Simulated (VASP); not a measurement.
# Sr (P6_3/mmc) in VASP: a series of runs, part 2 of 2

VASP 6.6.1. Earlier steps stand in the parts before.

**3. Relaxation of cell and atoms, PBEsol, target pressure 20 GPa, at which the enthalpy is minimised**

This run uses another cell than the first one, of 31.05 Å³/atom.

Contents of INCAR:

```
SYSTEM = Sr
PREC     = Accurate       ! precision mode
ENCUT    = 600            ! plane-wave cutoff, eV
EDIFF    = 1E-6           ! SCF threshold, eV
ISMEAR   = 0              ! smearing method
SIGMA    = 0.1            ! smearing width, eV
LREAL    = .FALSE.        ! projectors in reciprocal space
LASPH    = .TRUE.         ! aspherical terms in the spheres
NELM     = 60             ! most SCF steps
ALGO     = Normal         ! electronic algorithm
ISIF     = 3              ! what is computed and relaxed
LWAVE    = .FALSE.        ! write WAVECAR
LCHARG   = .FALSE.        ! write CHGCAR
GGA      = PS             ! functional
IBRION   = 2              ! ionic algorithm
NSW      = 70             ! ionic steps
EDIFFG   = -0.008         ! ionic threshold
PSTRESS  = 200.0
```

Contents of KPOINTS:

```
Automatic mesh
0
G
  12 12 8
  0 0 0
```

Contents of POSCAR:

```
Sr
1.0
    3.5102272679      0.0000000000      0.0000000000
   -1.7551136339      3.0399459871      0.0000000000
    0.0000000000      0.0000000000      5.8203100027
Sr
2
Direct
    0.3333333333      0.6666666667      0.2500000000
    0.6666666667      0.3333333333      0.7500000000
```

Potentials or basis: VASP PAW PBE potentials, release 64 (Sr_sv).

On the command line:

```console
> cat potpaw_PBE.64/Sr_sv/POTCAR > POTCAR
> mpirun -np 1 vasp_std > vasp.out
```

OUTCAR:

```text
SYSTEM = Sr
   PREC = Accurate
   ENCUT = 600
   EDIFF = 1E-6
   ISMEAR = 0
   LREAL = .FALSE.
   LASPH = .TRUE.
   NELM = 60
   ISIF = 3
   GGA = PS
   IBRION = 2
   NSW = 70
   EDIFFG = -0.008
   PSTRESS = 200.0

 ion  position               nearest neighbor table
   1  0.333  0.667  0.250-   2 3.55   2 3.55   2 3.55   2 3.55   2 3.55   2 3.55   2 4.99   2 4.99
                             2 4.99   2 4.99   2 4.99   2 4.99
   2  0.667  0.333  0.750-   1 3.55   1 3.55   1 3.55   1 3.55   1 3.55   1 3.55   1 4.99   1 4.99
                             1 4.99   1 4.99   1 4.99   1 4.99

  LATTYP: Found a hexagonal cell.
 ALAT       =     3.5102272679
 C/A-ratio  =     1.6581006181

  Lattice vectors:

 A1 = (   3.5102272679,   0.0000000000,   0.0000000000)
 A2 = (  -1.7551136339,   3.0399459871,   0.0000000000)
 A3 = (   0.0000000000,   0.0000000000,   5.8203100027)

Analysis of symmetry for initial positions (statically):
=====================================================================
 Subroutine PRICEL returns:
 Original cell was already a primitive cell.

 Routine SETGRP: Setting up the symmetry group for a
 hexagonal supercell.

 Subroutine GETGRP returns: Found 24 space group operations
 (whereof 12 operations were pure point group operations)
 out of a pool of 24 trial point group operations.

The static configuration has the point symmetry D_3d.
 The point group associated with its full space group is D_6h.

Analysis of symmetry for dynamics (positions and initial velocities):
=====================================================================
 Subroutine PRICEL returns:
 Original cell was already a primitive cell.

 Routine SETGRP: Setting up the symmetry group for a
 hexagonal supercell.

 Subroutine GETGRP returns: Found 24 space group operations
 (whereof 12 operations were pure point group operations)
 out of a pool of 24 trial point group operations.

The dynamic configuration has the point symmetry D_3d.
 The point group associated with its full space group is D_6h.

 Subroutine INISYM returns: Found 24 space group operations
 (whereof 12 operations are pure point group operations),
 and found     1 'primitive' translations

----------------------------------------------------------------------------------------

                                     Primitive cell

  volume of cell :      62.1080

  direct lattice vectors                    reciprocal lattice vectors
     3.510227268  0.000000000  0.000000000     0.284881839  0.164476607  0.000000000
    -1.755113634  3.039945987  0.000000000     0.000000000  0.328953213  0.000000000
     0.000000000  0.000000000  5.820310003     0.000000000  0.000000000  0.171812154

  length of vectors
     3.510227268  3.510227268  5.820310003     0.328953213  0.328953213  0.171812154

  position of ions in fractional coordinates (direct lattice)
     0.333333333  0.666666667  0.250000000
     0.666666667  0.333333333  0.750000000

  ion indices of the primitive-cell ions
   primitive index   ion index
                 1           1
                 2           2

----------------------------------------------------------------------------------------

 KPOINTS: Automatic mesh

Automatic generation of k-mesh.
 Grid dimensions read from file:
 generate k-points for:   12   12    8

 Generating k-lattice:

  Cartesian coordinates                     Fractional coordinates (reciprocal lattice)
     0.023740153  0.013706384  0.000000000     0.083333333 -0.000000000  0.000000000
     0.000000000  0.027412768  0.000000000     0.000000000  0.083333333  0.000000000
     0.000000000  0.000000000  0.021476519     0.000000000  0.000000000  0.125000000

  Length of vectors
     0.027412768  0.027412768  0.021476519

  Shift w.r.t. Gamma in fractional coordinates (k-lattice)
     0.000000000  0.000000000  0.000000000

 Subroutine IBZKPT returns following result:
 ===========================================

 Found     95 irreducible k-points:

 Following reciprocal coordinates:
            Coordinates               Weight
  0.000000  0.000000  0.000000      1.000000
  0.083333 -0.000000  0.000000      6.000000
  0.166667 -0.000000  0.000000      6.000000
  0.250000 -0.000000  0.000000      6.000000
  0.333333 -0.000000  0.000000      6.000000
  0.416667 -0.000000  0.000000      6.000000
[... 16 lines left out ...]
  0.250000 -0.000000  0.125000     12.000000
  0.333333 -0.000000  0.125000     12.000000
 [... further k-points ...]
   k-points           NKPTS =     95   k-points in BZ     NKDIM =     95   number of bands    NBANDS=     14
   number of dos      NEDOS =    301   number of ions     NIONS =      2
   total plane-waves  NPLWV =  37632
   dimension x,y,z NGX =    28 NGY =   28 NGZ =   48
   dimension x,y,z NGXF=    56 NGYF=   56 NGZF=   96
   ions per type =               2
   NGX,Y,Z   is equivalent  to a cutoff of  13.26, 13.26, 13.71 a.u.
   NGXF,Y,Z  is equivalent  to a cutoff of  26.52, 26.52, 27.42 a.u.
 SYSTEM =  Sr
   PREC   = accura    normal or accurate (medium, high low for compatibility)
   ISTART =      0    job   : 0-new  1-cont  2-samecut
   ICHARG =      2    charge: 1-file 2-atom 10-const
   ISPIN  =      1    spin polarized calculation?
   LNONCOLLINEAR =      F non collinear calculations
   LSORBIT =      F    spin-orbit coupling
   LASPH  =      T    aspherical Exc in radial PAW
   ENCUT  =  600.0 eV  44.10 Ry    6.64 a.u.   7.01  7.01 11.62*2*pi/ulx,y,z
   NELM   =     60;   NELMIN=  2; NELMDL= -5     # of ELM steps
   EDIFF  = 0.1E-05   stopping-criterion for ELM
   LREAL  =      F    real-space projection
   EDIFFG = -.8E-02   stopping-criterion for IOM
   NSW    =     70    number of steps for IOM
   IBRION =      2    ionic relax: 0-MD 1-quasi-New 2-CG
   NFREE  =      1    steps in history (QN), initial steepest desc. (CG)
   ISIF   =      3    stress and relaxation
   ISYM   =      2    0-nonsym 1-usesym 2-fastsym
   POTIM  = 0.5000    time-step for ionic-motion
   TEBEG  =    0.0;   TEEND  =   0.0 temperature during run
   PSTRESS=  200.0 pullay stress
   NELECT =      20.0000    total number of electrons
   NUPDOWN=      -1.0000    fix difference up-down
   EMIN   =  10.00;   EMAX   =-10.00  energy-range for DOS
   EFERMI =   0.00;   METHOD = LEGACY
   ISMEAR =     0;   SIGMA  =   0.10  broadening in eV -4-tet -1-fermi 0-gaus
   EFERMI_NEDOS =   21; number of points for ismear=-14 and -15
   IALGO  =     38    algorithm
   IMIX   =      4    mixing-type and parameters
     AMIX     =   0.40;   BMIX     =  1.00
     AMIX_MAG =   1.60;   BMIX_MAG =  1.00
  volume/ion in A,a.u.               =      31.05       209.56
  Fermi-wavevector in a.u.,A,eV,Ry     =   1.122111  2.120482 17.131541  1.259133
  Thomas-Fermi vector in A             =   2.258769
   LORBIT       =      0    0 simple, 1 ext, 2 COOP (PROOUT), +10 PAW based schemes
   GGA     = PS    functional components
   LHFCALC =     F    Hartree Fock is set to
   AEXX    =    0.0000 exact exchange contribution
   IVDW    =     0    specifies the selected vdW correction
   LEPSILON=     F    determine dielectric tensor
   LRPA    =     F    only Hartree local field effects (RPA)
 conjugate gradient relaxation of ions
 non-spin polarized calculation
 Gauss-broadening in eV      SIGMA  =   0.10
  energy-cutoff  :      600.00
  volume of cell :       62.11
 maximum number of plane-waves:      2088
 NGX is ok and might be reduce to    28

--------------------------------------- Ionic step        1  -------------------------------------------

 number of electron      20.0000000 magnetization

 Free energy of the ion-electron system (eV)
  ---------------------------------------------------
  ext. energy  EPLUGINS =         0.00000000
  ---------------------------------------------------
  free energy    TOTEN  =        -2.41907974 eV

  energy without entropy =       -2.40947068  energy(sigma->0) =       -2.41427521

 E-fermi :   3.7294     XC(G=0):  -9.4568

 val. band max:        3.7279169764   @ k =   0.3333   0.2500   0.0000
 cond. band min:       3.7606750308   @ k =   0.3333  -0.0000   0.0000
 fundamental gap:      0.0327580543
 Fermi energy:         3.7293531679

 k-point     1 :       0.0000    0.0000    0.0000
  band No.  band energies     occupation
      1     -31.8191      2.00000
      2     -31.6592      2.00000
      3     -14.5139      2.00000
      4     -13.4402      2.00000
      5     -13.4402      2.00000
      6     -13.3100      2.00000
      7     -13.3013      2.00000
      8     -13.3013      2.00000
      9      -0.3526      2.00000
     10       2.3407      2.00000
     11       5.5083      0.00000
     12       6.5842      0.00000
     13       6.7267      0.00000
     14       6.7267      0.00000
[... 692 lines left out ...]
  enthalpy is  TOTEN    =         5.1538591885 eV   P V=        6.7501641384

--------------------------------------- Ionic step        9  -------------------------------------------

 number of electron      20.0000000 magnetization

 Free energy of the ion-electron system (eV)
  ---------------------------------------------------
  ext. energy  EPLUGINS =         0.00000000
  ---------------------------------------------------
  free energy    TOTEN  =        -1.60765024 eV

  energy without entropy =       -1.60068357  energy(sigma->0) =       -1.60416690

 E-fermi :   4.4661     XC(G=0): -10.0261

 val. band max:        4.4526399893   @ k =   0.1667   0.1667   0.2500
 cond. band min:       4.4778773668   @ k =   0.3333   0.1667   0.1250
 fundamental gap:      0.0252373775
 Fermi energy:         4.4661404235

 k-point     1 :       0.0000    0.0000    0.0000
  band No.  band energies     occupation
      1     -31.0570      2.00000
      2     -30.7696      2.00000
      3     -14.0465      2.00000
      4     -12.4762      2.00000
      5     -12.4762      2.00000
      6     -12.2584      2.00000
      7     -12.2584      2.00000
      8     -12.2487      2.00000
      9       0.4421      2.00000
     10       2.9697      2.00000
     11       7.1745      0.00000
     12       7.5171      0.00000
     13       7.5171      0.00000
     14       7.5827      0.00000
[... 420 lines left out ...]
  FREE ENERGIE OF THE ION-ELECTRON SYSTEM (eV)
  ---------------------------------------------------
  free  energy   TOTEN  =        -1.6076502387 eV

  energy  without entropy=       -1.6006835687  energy(sigma->0) =       -1.60416690

  enthalpy is  TOTEN    =         5.1538302466 eV   P V=        6.7614804854

 reached required accuracy - stopping structural energy minimisation
```

Wall time 3.8 min (1 thread of Intel Xeon Platinum 8559C (Emerald Rapids), shared host); peak memory 0.26 GiB.

Results:

* Free energy: -1.6077 eV
* Relaxed volume: 27.08 Å³/atom
* Relaxed cell: a = 3.375 Å, b = 3.375 Å, c = 5.490 Å, α = 90.00°, β = 90.00°, γ = 120.00°
* Space group after relaxing (to 0.1 Å): P6_3/mmc (No. 194)
* Energy change on relaxing (the run minimises the enthalpy): +405.7 meV/atom
* Ionic steps: 9
* Pressure after relaxing: 20.0 GPa
* Band gap on the k mesh: zero (bands 10 and 11 overlap by 1.27 eV)

Step by step:
```tsv
step	energy change (eV)	largest force (eV/Å)	pressure (GPa)	volume (Å³)
1	0.0000	0.0000	13.22	62.11
2	1.2422	0.0000	23.80	51.04
3	0.8006	0.0000	20.05	54.27
4	0.7819	0.0000	19.89	54.42
5	0.7858	0.0000	19.86	54.38
6	0.7922	0.0000	19.84	54.32
7	0.7915	0.0000	19.84	54.33
8	0.8228	0.0000	20.09	54.07
9	0.8114	0.0000	20.00	54.17
```

Final structure:
```yaml
crystal:
  lattice:
    - [3.37522, 0.00000, 0.00000]
    - [-1.68761, 2.92303, 0.00000]
    - [0.00000, 0.00000, 5.49019]
  atoms:
    - { symbol: Sr, position: [0.33333, 0.66667, 0.25000] }
    - { symbol: Sr, position: [0.66667, 0.33333, 0.75000] }
```

Levels at points of the mesh, in eV from the Fermi level:
```
           k point  band 6  band 7  band 8  band 9  band 10  band 11  band 12  band 13  band 14
(0.00, 0.00, 0.00)  -16.72  -16.72  -16.71   -4.02    -1.50     2.71     3.05     3.05     3.12
(0.50, 0.00, 0.00)  -17.34  -17.14  -16.93   -1.06    -0.85    -0.64     1.75     2.72     2.79
(0.00, 0.00, 0.50)  -16.83  -16.83  -16.83   -2.27    -2.27     1.87     1.87     3.03     3.03
(0.50, 0.00, 0.50)  -17.16  -17.14  -17.14   -1.39    -1.39     0.67     0.67     3.41     3.41
```

Caveat: the cell is relaxed towards a set pressure, so the run minimises the enthalpy, not the energy; the PAW data sets were made with another functional, which shifts forces and pressure a little.

**4. Single point, PBEsol**

This run uses another cell than the first one, of 56.71 Å³/atom.

Contents of INCAR:

```
SYSTEM = Sr
ALGO     = Normal         ! electronic algorithm
EDIFF    = 1E-6           ! SCF threshold, eV
ENCUT    = 500            ! plane-wave cutoff, eV
GGA      = PS             ! functional
GGA_COMPAT= .False.      
ISIF     = 2              ! what is computed and relaxed
ISMEAR   = 0              ! smearing method
LASPH    = .True.         ! aspherical terms in the spheres
LCHARG   = .True.         ! write CHGCAR
LELF     = .True.         ! ELF
LREAL    = .False.        ! projectors in reciprocal space
LVHAR    = .True.       
LWAVE    = .False.        ! write WAVECAR
NBANDS   = 17             ! bands
NELM     = 120            ! most SCF steps
PREC     = Accurate       ! precision mode
SIGMA    = 0.1            ! smearing width, eV
```

Contents of KPOINTS:

```
k-points
0
Gamma
  6 6 4
  0 0 0
```

Contents of POSCAR:

```
Sr
1.0
    4.3100002207      0.0000000000      0.0000000000
   -2.1550001104      3.7325696814      0.0000000000
    0.0000000000      0.0000000000      7.0500000000
Sr
2
Direct
    0.3333333333      0.6666666667      0.2500000000
    0.6666666667      0.3333333333      0.7500000000
```

On the command line:

```console
> cat potpaw_PBE.64/Sr_sv/POTCAR > POTCAR
> mpirun -np 1 vasp_std > vasp.out
```

Wall time 26 s (1 thread of Intel Xeon (Emerald Rapids), shared host); peak memory 0.23 GiB.

The run converged. Its results:

| Property | Result |
| --- | --- |
| Free energy | -3.6309 eV |
| Pressure | -0.8 GPa |
| Band gap on the k mesh | zero (bands 10 and 11 overlap by 0.24 eV) |

Levels at points of the mesh, in eV from the Fermi level:
```csv
k point,band 7,band 8,band 9,band 10,band 11,band 12,band 13,band 14
"(0.00, 0.00, 0.00)",-18.51,-18.51,-3.62,-1.14,0.02,2.25,2.26,2.26
"(0.50, 0.00, 0.00)",-18.55,-18.53,-1.13,-0.55,0.09,0.25,1.27,1.82
"(0.00, 0.00, 0.50)",-18.52,-18.52,-2.71,-2.71,1.25,1.25,2.25,2.25
"(0.50, 0.00, 0.50)",-18.55,-18.55,-0.80,-0.80,0.21,0.21,1.30,1.30
```

Caveat: the PAW data sets were made with another functional, which shifts forces and pressure a little.

**5. Overview**

```tsv
task	cell	k mesh	cutoff (eV)	gap on the mesh (eV)	pressure (GPa)
relaxation of cell and atoms	relaxed to -2 GPa from a = 4.221, b = 4.221, c = 6.923 Å, angles 90.0, 90.0, 120.0°, 2 atoms	12 × 12 × 6	600	none	-2.0
relaxation of cell and atoms	relaxed to 20 GPa from a = 3.510, b = 3.510, c = 5.820 Å, angles 90.0, 90.0, 120.0°, 2 atoms	12 × 12 × 8	600	none	20.0
single point	a = 4.310, b = 4.310, c = 7.050 Å, angles 90.0, 90.0, 120.0°, 2 atoms	6 × 6 × 4	500	none	-0.8
```

Alike in all rows: level PBEsol; potentials or basis VASP PAW PBE potentials, release 64 (Sr_sv); no spin polarisation; smearing gaussian 0.1 eV.

Caveats: the PAW data sets were made with another functional, which shifts forces and pressure a little; the cell is relaxed towards a set pressure, so the run minimises the enthalpy, not the energy (at least some runs); the volume moved by over 15 % at a fixed basis, so the end points are rough (at least some runs).

Total energies depend on the potentials used, so only differences within one code and one set of settings carry meaning.

The gap in the log of VASP goes by the Fermi energy; the results here count the filled bands.